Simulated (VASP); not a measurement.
Input of a VASP 6.6.1 run:

Contents of POSCAR:

```
VCd2
1.0
    0.0000000000      4.0643290000      4.0643290000
    4.0643290000      0.0000000000      4.0643290000
    4.0643290000      4.0643290000      0.0000000000
V Cd
2 4
Direct
    0.0000000000      0.0000000000      0.0000000000
    0.2500000000      0.2500000000      0.2500000000
    0.6250000000      0.6250000000      0.6250000000
    0.1250000000      0.6250000000      0.6250000000
    0.6250000000      0.6250000000      0.1250000000
    0.6250000000      0.1250000000      0.6250000000
```

INCAR.step1

```
PREC     = Accurate       # precision mode
ENCUT    = 550            # plane-wave cutoff, eV
ISMEAR   = -1             # smearing method
SIGMA    = 0.1            # smearing width, eV
LREAL    = F              # projectors in reciprocal space
LASPH    = T              # aspherical terms in the spheres
NELM     = 120            # most SCF steps
NBANDS   = 46             # bands
GGA      = PE             # functional
ALGO     = Normal         # electronic algorithm
EDIFF    = 1E-5           # SCF threshold, eV
LWAVE    = T              # write WAVECAR
LCHARG   = F              # write CHGCAR
GGA_COMPAT= F
```

INCAR.step2

```
PREC     = Accurate       # precision mode
ENCUT    = 550            # plane-wave cutoff, eV
EDIFF    = 1E-6           # SCF threshold, eV
ISMEAR   = -1             # smearing method
SIGMA    = 0.1            # smearing width, eV
LREAL    = F              # projectors in reciprocal space
LASPH    = T              # aspherical terms in the spheres
NELM     = 120            # most SCF steps
ALGO     = Normal         # electronic algorithm
ISIF     = 2              # what is computed and relaxed
LWAVE    = F              # write WAVECAR
LCHARG   = F              # write CHGCAR
METAGGA  = R2SCAN         # meta-GGA
LMIXTAU  = T            
NBANDS   = 46             # bands
ISTART   = 1            
GGA_COMPAT= F
```

The input KPOINTS:

```
regular mesh
0
Gamma
  7 7 7
```

Potentials or basis: VASP PAW PBE potentials, release 64 (V_sv, Cd).

The run is started by

```console
$ cat potpaw_PBE.64/V_sv/POTCAR potpaw_PBE.64/Cd/POTCAR > POTCAR
$ cp INCAR.step1 INCAR
$ mpirun -np 1 vasp_std > vasp.out
$ cp INCAR.step2 INCAR
$ mpirun -np 1 vasp_std > vasp.out
```

Q: What does it give for the pressure?

A: -11.7 GPa.

Q: What does it give for the band gap on the k mesh?

A: Zero (bands 37 and 38 overlap by 0.90 eV).

Caveat: the cell stands under tension; the PAW data sets were made with another functional, which shifts forces and pressure a little.

Time and hardware: the r2SCAN single point behind this (6 atoms in its input) needed 19 min of wall time on one MPI rank of Intel Xeon 8259CL. The host was shared, so the time is rough.
